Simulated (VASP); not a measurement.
# TiAl2 (P1) in VASP: notebook

TiAl2 is run at these levels: r2SCAN; tasks: single point.

Everything below comes from runs of VASP 6.6.1. Logs are shortened: lines on timing, memory, paths and dates and some standing lists are left out, and cuts for length are marked.

### Step 1. The cell of the first run

The typed cell holds 6 atoms: a = 6.291 Å, b = 6.326 Å, c = 4.124 Å, α = 89.01°, β = 89.96°, γ = 142.76°.

### Step 2. Single point, r2SCAN

Input file POSCAR:

```
TiAl2
1.0
    1.9867915778     -5.9691929361      0.0021354797
    2.0411216255      5.9869778689      0.0550771964
    0.0582589234      0.0176473848      4.1238670175
Ti Al
2 4
Direct
    0.6530810729      0.3572978994      0.0026407882
    0.3501598926      0.6465156491      0.0070038384
    0.0092213345      0.0099272757      0.0186379063
    0.8202782781      0.1715917735      0.5079580568
    0.1578646697      0.8280382120      0.5059967050
    0.4933251039      0.4923950543      0.4865820119
```

Input file INCAR.step1:

```
PREC = Accurate
ENCUT = 520
ISMEAR = 0
SIGMA = 0.1
LREAL = F
LASPH = T
NELM = 80
NBANDS = 27
GGA = PE
ALGO = Normal
EDIFF = 1E-4
LWAVE = T
LCHARG = F
```

Input file INCAR.step2:

```
PREC = Accurate
ENCUT = 520
EDIFF = 1E-6
ISMEAR = 0
SIGMA = 0.1
LREAL = F
LASPH = T
NELM = 80
ALGO = Normal
ISIF = 2
LWAVE = F
LCHARG = T
METAGGA = R2SCAN
LMIXTAU = T
LELF = T
LVHAR = T
NBANDS = 27
ISTART = 1
```

Input file KPOINTS:

```
regular mesh
0
Gamma
  1 1 1
```

Potentials or basis: VASP PAW PBE potentials, release 64 (Ti_sv, Al).

Launch:

```sh
$ cat potpaw_PBE.64/Ti_sv/POTCAR potpaw_PBE.64/Al/POTCAR > POTCAR
$ cp INCAR.step1 INCAR
$ mpirun -np 1 vasp_gam > vasp.out
$ cp INCAR.step2 INCAR
$ mpirun -np 1 vasp_gam > vasp.out
```

OUTCAR:

```text
PREC = Accurate
   ENCUT = 520
   EDIFF = 1E-6
   ISMEAR = 0
   LREAL = F
   LASPH = T
   NELM = 80
   ISIF = 2
   METAGGA = R2SCAN
   ISTART = 1

 ion  position               nearest neighbor table
   1  0.653  0.357  0.003-   3 2.66   6 2.67   3 2.71   6 2.75   5 2.81   5 2.89   5 2.90   4 2.95
                             4 2.95   5 2.96
   2  0.350  0.647  0.007-   6 2.65   3 2.66   3 2.70   6 2.80   4 2.85   4 2.87   4 2.94   4 2.94
                             5 3.03   5 3.05
   3  0.009  0.010  0.019-   2 2.66   1 2.66   2 2.70   1 2.71   6 2.78   6 2.80   5 2.81   6 2.89
                             5 2.91   4 2.92   4 2.96   6 3.07
   4  0.820  0.172  0.508-   5 2.77   5 2.78   2 2.85   2 2.87   6 2.89   3 2.92   6 2.94   2 2.94
                             2 2.94   1 2.95   1 2.95   3 2.96
   5  0.158  0.828  0.506-   4 2.77   4 2.78   6 2.80   1 2.81   3 2.81   6 2.83   1 2.89   1 2.90
                             3 2.91   1 2.96   2 3.03   2 3.05
   6  0.493  0.492  0.487-   2 2.65   1 2.67   1 2.75   3 2.78   3 2.80   2 2.80   5 2.80   5 2.83
                             3 2.89   4 2.89   4 2.94   3 3.07

  LATTYP: Found a triclinic cell.
 ALAT       =     4.0283587685
 B/A-ratio  =     1.5617162337
 C/A-ratio  =     1.0238204959
 COS(alpha) =     0.0007405228
 COS(beta)  =     0.0283439760
 COS(gamma) =     0.3115881111

  Lattice vectors:

 A1 = (  -4.0279132033,  -0.0177849328,  -0.0572126761)
 A2 = (  -1.9867915778,   5.9691929361,  -0.0021354797)
 A3 = (  -0.0582589234,  -0.0176473848,  -4.1238670175)

Analysis of symmetry for initial positions (statically):
=====================================================================
 Subroutine PRICEL returns:
 Original cell was already a primitive cell.

 Routine SETGRP: Setting up the symmetry group for a
 triclinic supercell.

 Subroutine GETGRP returns: Found  1 space group operations
 (whereof  1 operations were pure point group operations)
 out of a pool of  2 trial point group operations.

The static configuration has the point symmetry C_1 .

Analysis of symmetry for dynamics (positions and initial velocities):
=====================================================================
 Subroutine PRICEL returns:
 Original cell was already a primitive cell.

 Routine SETGRP: Setting up the symmetry group for a
 triclinic supercell.

 Subroutine GETGRP returns: Found  1 space group operations
 (whereof  1 operations were pure point group operations)
 out of a pool of  2 trial point group operations.

The dynamic configuration has the point symmetry C_1 .

 Subroutine INISYM returns: Found  1 space group operations
 (whereof  1 operations are pure point group operations),
 and found     1 'primitive' translations

----------------------------------------------------------------------------------------

                                     Primitive cell

  volume of cell :      99.2757

  direct lattice vectors                    reciprocal lattice vectors
     1.986791578 -5.969192936  0.002135480     0.248686494 -0.084754924 -0.003150563
     2.041121626  5.986977869  0.055077196     0.247957886  0.082529148 -0.003856134
     0.058258923  0.017647385  4.123867018    -0.003440433 -0.001058347  0.242543978

  length of vectors
     6.291153284  6.325592066  4.124316272     0.262751395  0.261359988  0.242570687

  position of ions in fractional coordinates (direct lattice)
     0.653081073  0.357297899  0.002640788
     0.350159893  0.646515649  0.007003838
     0.009221334  0.009927276  0.018637906
     0.820278278  0.171591773  0.507958057
     0.157864670  0.828038212  0.505996705
     0.493325104  0.492395054  0.486582012

  ion indices of the primitive-cell ions
   primitive index   ion index
                 1           1
                 2           2
                 3           3
                 4           4
                 5           5
                 6           6

----------------------------------------------------------------------------------------

 KPOINTS: regular mesh

Automatic generation of k-mesh.
 Grid dimensions read from file:
 generate k-points for:    1    1    1

 Generating k-lattice:

  Cartesian coordinates                     Fractional coordinates (reciprocal lattice)
     0.248686494 -0.084754924 -0.003150563     1.000000000 -0.000000000  0.000000000
     0.247957886  0.082529148 -0.003856134    -0.000000000  1.000000000  0.000000000
    -0.003440433 -0.001058347  0.242543978     0.000000000 -0.000000000  1.000000000

  Length of vectors
     0.262751395  0.261359988  0.242570687

  Shift w.r.t. Gamma in fractional coordinates (k-lattice)
     0.000000000  0.000000000  0.000000000

 Subroutine IBZKPT returns following result:
 ===========================================

 Found      1 irreducible k-points:

 Following reciprocal coordinates:
            Coordinates               Weight
  0.000000  0.000000  0.000000      1.000000
   k-points           NKPTS =      1   k-points in BZ     NKDIM =      1   number of bands    NBANDS=     27
   number of dos      NEDOS =    301   number of ions     NIONS =      6
   total plane-waves  NPLWV =  73728
   dimension x,y,z NGX =    48 NGY =   48 NGZ =   32
   dimension x,y,z NGXF=    96 NGYF=   96 NGZF=   64
   ions per type =               2   4
   NGX,Y,Z   is equivalent  to a cutoff of  12.68, 12.62, 12.90 a.u.
   NGXF,Y,Z  is equivalent  to a cutoff of  25.37, 25.23, 25.80 a.u.
 SYSTEM =  unknown system
   PREC   = accura    normal or accurate (medium, high low for compatibility)
   ISTART =      1    job   : 0-new  1-cont  2-samecut
   ICHARG =      0    charge: 1-file 2-atom 10-const
   ISPIN  =      1    spin polarized calculation?
   LNONCOLLINEAR =      F non collinear calculations
   LSORBIT =      F    spin-orbit coupling
   LASPH  =      T    aspherical Exc in radial PAW
   ENCUT  =  520.0 eV  38.22 Ry    6.18 a.u.  11.70 11.76  7.67*2*pi/ulx,y,z
   NELM   =     80;   NELMIN=  2; NELMDL=  0     # of ELM steps
   EDIFF  = 0.1E-05   stopping-criterion for ELM
   LREAL  =      F    real-space projection
   EDIFFG = 0.1E-04   stopping-criterion for IOM
   NSW    =      0    number of steps for IOM
   IBRION =     -1    ionic relax: 0-MD 1-quasi-New 2-CG
   NFREE  =      0    steps in history (QN), initial steepest desc. (CG)
   ISIF   =      2    stress and relaxation
   ISYM   =      2    0-nonsym 1-usesym 2-fastsym
   POTIM  = 0.5000    time-step for ionic-motion
   TEBEG  =    0.0;   TEEND  =   0.0 temperature during run
   PSTRESS=    0.0 pullay stress
   NELECT =      36.0000    total number of electrons
   NUPDOWN=      -1.0000    fix difference up-down
   EMIN   =  10.00;   EMAX   =-10.00  energy-range for DOS
   EFERMI =   0.00;   METHOD = LEGACY
   ISMEAR =     0;   SIGMA  =   0.10  broadening in eV -4-tet -1-fermi 0-gaus
   EFERMI_NEDOS =   21; number of points for ismear=-14 and -15
   IALGO  =     38    algorithm
   IMIX   =      4    mixing-type and parameters
     AMIX     =   0.40;   BMIX     =  1.00
     AMIX_MAG =   1.60;   BMIX_MAG =  1.00
  volume/ion in A,a.u.               =      16.55       111.66
  Fermi-wavevector in a.u.,A,eV,Ry     =   1.167422  2.206108 18.543039  1.362875
  Thomas-Fermi vector in A             =   2.303923
   LORBIT       =      0    0 simple, 1 ext, 2 COOP (PROOUT), +10 PAW based schemes
   METAGGA = R2SCAN    functional components
   LHFCALC =     F    Hartree Fock is set to
   AEXX    =    0.0000 exact exchange contribution
   IVDW    =     0    specifies the selected vdW correction
   LEPSILON=     F    determine dielectric tensor
   LRPA    =     F    only Hartree local field effects (RPA)
 non-spin polarized calculation
 Gauss-broadening in eV      SIGMA  =   0.10
  energy-cutoff  :      520.00
  volume of cell :       99.28
 maximum number of plane-waves:      1339
 NGX is ok and might be reduce to    48
   NGX = 23   NGY = 23   NGZ = 15

 number of electron      36.0000003 magnetization

 Free energy of the ion-electron system (eV)
  ---------------------------------------------------
  ext. energy  EPLUGINS =         0.00000000
  ---------------------------------------------------
  free energy    TOTEN  =       -50.09399159 eV

  energy without entropy =      -50.09399159  energy(sigma->0) =      -50.09399159

 E-fermi :   8.1968     XC(G=0): -11.4276

 val. band max:        7.7262760360   @ k =   0.0000   0.0000   0.0000
 cond. band min:       8.8366128605   @ k =   0.0000   0.0000   0.0000
 fundamental gap:      1.1103368244
 Fermi energy:         8.1968178202

 k-point     1 :       0.0000    0.0000    0.0000
  band No.  band energies     occupation
      1     -50.8705      2.00000
      2     -50.8111      2.00000
      3     -26.2387      2.00000
      4     -26.1858      2.00000
      5     -26.1162      2.00000
      6     -26.0488      2.00000
      7     -26.0418      2.00000
      8     -25.9066      2.00000
      9      -2.3434      2.00000
     10       1.9026      2.00000
     11       2.2345      2.00000
     12       5.5275      2.00000
     13       5.8500      2.00000
     14       6.1569      2.00000
     15       6.2740      2.00000
     16       7.3280      2.00000
     17       7.5457      2.00000
     18       7.7263      2.00000
     19       8.8366      0.00000
     20       8.9344      0.00000
     21       9.0782      0.00000
     22       9.3290      0.00000
     23      10.0595      0.00000
     24      10.9445      0.00000
     25      11.0700      0.00000
     26      11.6203      0.00000
     27      11.9364      0.00000

------------------------ aborting loop because EDIFF is reached ----------------------------------------

  FORCE on cell =-STRESS in cart. coord.  units (eV):
  Direction    XX          YY          ZZ          XY          YZ          ZX
  --------------------------------------------------------------------------------------
  -------------------------------------------------------------------------------------
  Total        9.8554083    -17.3262168      0.9119505     -0.6811385     -0.7396620     -2.9681879
  in kB      159.0531219   -279.6219879     14.7176631    -10.9926657    -11.9371569    -47.9025863
  external PRESSURE =     -35.2837343 kB  Pullay stress =       0.0000000 kB

 VOLUME and BASIS-vectors are now :
 -----------------------------------------------------------------------------
  energy-cutoff  :      520.00
  volume of cell :       99.28
      direct lattice vectors                 reciprocal lattice vectors
     1.986791578 -5.969192936  0.002135480     0.248686494 -0.084754924 -0.003150563
     2.041121626  5.986977869  0.055077196     0.247957886  0.082529148 -0.003856134
     0.058258923  0.017647385  4.123867018    -0.003440433 -0.001058347  0.242543978

 POSITION                                       TOTAL-FORCE (eV/Angst)
 -----------------------------------------------------------------------------------
      2.02698     -1.75919      0.03196        -0.240780      1.930590      0.078561
      2.01572      1.78063      0.06524         0.153330     -1.685373     -0.332906
      0.03967      0.00472      0.07743        -0.250885     -0.121826     -0.309352
      2.00955     -3.86012      2.10595         0.095058      1.953702     -0.083906
      2.03325      4.02405      2.13261         0.171819     -2.135491     -0.043027
      2.01352      0.01179      2.03477         0.071458      0.058397      0.690630
 -----------------------------------------------------------------------------------
    total drift:                               -0.000222      0.000327      0.000172

  FREE ENERGIE OF THE ION-ELECTRON SYSTEM (eV)
  ---------------------------------------------------
  free  energy   TOTEN  =       -50.0939915881 eV

  energy  without entropy=      -50.0939915881  energy(sigma->0) =      -50.09399159
```

Wall time 45 s (1 thread of Intel Xeon Platinum 8488C (Sapphire Rapids), shared host); peak memory 0.26 GiB.

What came out:

```
Free energy   : -50.0940 eV
Pressure      : -3.5 GPa
Largest force : 2.143 eV/Å
```

Forces in eV/Å, atoms in the order of the input:
```
Ti  -0.241  1.931  0.079
Ti   0.153 -1.685 -0.333
Al  -0.251 -0.122 -0.309
Al   0.095  1.954 -0.084
Al   0.172 -2.135 -0.043
Al   0.071  0.058  0.691
```

Caveat: the k points lie up to 1.64 Å⁻¹ apart; the PAW data sets were made with another functional, which shifts forces and pressure a little.

### Step 3. Single point, r2SCAN

POSCAR is that of step 2.

Input file INCAR.step1:

```
SYSTEM = TiAl2
PREC     = Accurate       ! precision mode
ENCUT    = 520            ! plane-wave cutoff, eV
ISMEAR   = 0              ! smearing method
SIGMA    = 0.1            ! smearing width, eV
LREAL    = .False.        ! projectors in reciprocal space
LASPH    = .True.         ! aspherical terms in the spheres
NELM     = 100            ! most SCF steps
NBANDS   = 27             ! bands
GGA      = PE             ! functional
ALGO     = Normal         ! electronic algorithm
EDIFF    = 1E-4           ! SCF threshold, eV
LWAVE    = .True.         ! write WAVECAR
LCHARG   = .False.        ! write CHGCAR
```

Input file INCAR.step2:

```
SYSTEM = TiAl2
PREC     = Accurate       ! precision mode
ENCUT    = 520            ! plane-wave cutoff, eV
EDIFF    = 1E-6           ! SCF threshold, eV
ISMEAR   = 0              ! smearing method
SIGMA    = 0.1            ! smearing width, eV
LREAL    = .False.        ! projectors in reciprocal space
LASPH    = .True.         ! aspherical terms in the spheres
NELM     = 100            ! most SCF steps
ALGO     = Normal         ! electronic algorithm
ISIF     = 2              ! what is computed and relaxed
LWAVE    = .False.        ! write WAVECAR
LCHARG   = .True.         ! write CHGCAR
METAGGA  = R2SCAN         ! meta-GGA
LMIXTAU  = .True.       
LELF     = .True.         ! ELF
LVHAR    = .True.       
NBANDS   = 27             ! bands
ISTART   = 1
```

Input file KPOINTS:

```
Automatic mesh
0
Gamma
  2 2 2
  0 0 0
```

Potentials or basis: VASP PAW PBE potentials, release 64 (Ti_sv, Al).

Launch:

```sh
$ cat potpaw_PBE.64/Ti_sv/POTCAR potpaw_PBE.64/Al/POTCAR > POTCAR
$ cp INCAR.step1 INCAR
$ mpirun -np 1 vasp_std > vasp.out
$ cp INCAR.step2 INCAR
$ mpirun -np 1 vasp_std > vasp.out
```

Wall time 2 min (1 thread of Intel Xeon Platinum 8488C (Sapphire Rapids), shared host); peak memory 0.27 GiB.

It converged, with:

| Quantity | Value |
| --- | --- |
| Free energy | -54.9255 eV |
| Pressure | -4.1 GPa |
| Largest force | 0.985 eV/Å |
| Band gap on the k mesh | zero (bands 18 and 19 overlap by 0.97 eV) |

Forces on the atoms (eV/Å):
```
Ti  -0.156 -0.600 -0.004
Ti   0.083  0.934 -0.301
Al  -0.341  0.102 -0.469
Al   0.045  0.242 -0.052
Al   0.216 -0.900 -0.016
Al   0.152  0.222  0.843
```

Stress tensor (GPa, compression positive):
```
-4.69 -0.64 -1.39
-0.64  0.67 -1.08
-1.39 -1.08 -8.38
```

Levels at points of the mesh, in eV from the Fermi level:
```
           k point  band 15  band 16  band 17  band 18  band 19  band 20  band 21  band 22
(0.00, 0.00, 0.00)    -1.73    -0.90    -0.71    -0.58     0.36     0.58     0.74     0.78
(0.50, 0.00, 0.00)    -1.95    -1.41    -1.00    -0.64     0.73     0.99     1.35     1.45
(0.00, 0.50, 0.00)    -1.96    -1.39    -1.02    -0.69     0.79     1.02     1.41     1.44
(0.50, 0.50, 0.00)    -1.94    -1.31    -0.79    -0.69     0.14     0.99     1.10     1.15
(0.00, 0.00, 0.50)    -1.58    -1.27    -0.71     0.09     0.23     0.93     1.15     1.21
(0.50, 0.00, 0.50)    -2.75    -1.92    -1.30    -1.19    -0.49     1.12     1.21     1.40
(0.00, 0.50, 0.50)    -2.70    -1.92    -1.37    -1.27    -0.51     1.10     1.22     1.42
(0.50, 0.50, 0.50)    -1.90    -1.18    -0.08     0.46     0.82     1.19     1.28     1.53
```

Caveat: the k points lie up to 0.82 Å⁻¹ apart, too coarse for converged energies and pressures of a metal; the PAW data sets were made with another functional, which shifts forces and pressure a little.

### Step 4. Single point, r2SCAN

POSCAR is that of step 3.

Input file INCAR.step1:

```
SYSTEM = TiAl2
  PREC = Accurate
  ENCUT = 520
  ISMEAR = 0
  SIGMA = 0.1
  LREAL = .FALSE.
  LASPH = .TRUE.
  NELM = 60
  NBANDS = 27
  GGA = PE
  ALGO = Normal
  EDIFF = 1E-4
  LWAVE = .TRUE.
  LCHARG = .FALSE.
```

Input file INCAR.step2:

```
SYSTEM = TiAl2
  PREC = Accurate
  ENCUT = 520
  EDIFF = 1E-6
  ISMEAR = 0
  SIGMA = 0.1
  LREAL = .FALSE.
  LASPH = .TRUE.
  NELM = 60
  ALGO = Normal
  ISIF = 2
  LWAVE = .FALSE.
  LCHARG = .FALSE.
  METAGGA = R2SCAN
  LMIXTAU = .TRUE.
  NBANDS = 27
  ISTART = 1
```

Input file KPOINTS:

```
Automatic mesh
0
G
  4 4 2
  0 0 0
```

Launch:

```sh
$ cat potpaw_PBE.64/Ti_sv/POTCAR potpaw_PBE.64/Al/POTCAR > POTCAR
$ cp INCAR.step1 INCAR
$ mpirun -np 1 vasp_std > vasp.out
$ cp INCAR.step2 INCAR
$ mpirun -np 1 vasp_std > vasp.out
```

It took 3.4 min on 1 thread of Intel Xeon Platinum 8488C (Sapphire Rapids), shared host; peak memory 0.29 GiB.

The run converged. Its results:

```
Free energy            : -55.1585 eV
Pressure               : -4.3 GPa
Largest force          : 1.383 eV/Å
Band gap on the k mesh : zero (bands 18 and 19 overlap by 0.98 eV)
```

Forces on the atoms (eV/Å):
```
Ti  -0.153 -1.041 -0.043
Ti   0.105  1.349 -0.286
Al  -0.348  0.104 -0.441
Al   0.052  0.163 -0.077
Al   0.196 -0.801 -0.019
Al   0.149  0.226  0.865
```

Stress tensor (GPa, compression positive):
```
-6.42 -0.58 -1.66
-0.58 -1.24 -0.94
-1.66 -0.94 -5.13
```

Levels at points of the mesh, in eV from the Fermi level:
| k point | band 15 | band 16 | band 17 | band 18 | band 19 | band 20 | band 21 | band 22 |
| --- | --- | --- | --- | --- | --- | --- | --- | --- |
| (0.00, 0.00, 0.00) | -1.56 | -0.73 | -0.56 | -0.42 | 0.53 | 0.75 | 0.92 | 0.94 |
| (0.50, 0.00, 0.00) | -1.77 | -1.24 | -0.83 | -0.47 | 0.91 | 1.15 | 1.53 | 1.63 |
| (0.00, 0.50, 0.00) | -1.79 | -1.22 | -0.85 | -0.52 | 0.97 | 1.17 | 1.59 | 1.62 |
| (0.50, 0.50, 0.00) | -1.77 | -1.13 | -0.62 | -0.53 | 0.31 | 1.17 | 1.28 | 1.32 |
| (0.00, 0.00, 0.50) | -1.41 | -1.09 | -0.55 | 0.25 | 0.39 | 1.13 | 1.32 | 1.38 |
| (0.50, 0.00, 0.50) | -2.59 | -1.76 | -1.13 | -1.02 | -0.33 | 1.30 | 1.39 | 1.58 |
| (0.00, 0.50, 0.50) | -2.53 | -1.76 | -1.20 | -1.10 | -0.35 | 1.28 | 1.40 | 1.59 |
| (0.50, 0.50, 0.50) | -1.73 | -1.02 | 0.10 | 0.63 | 1.00 | 1.38 | 1.47 | 1.69 |

Caveat: the k points lie up to 0.76 Å⁻¹ apart, too coarse for converged energies and pressures of a metal; the PAW data sets were made with another functional, which shifts forces and pressure a little.

(Part 1 of 2 ends here.)
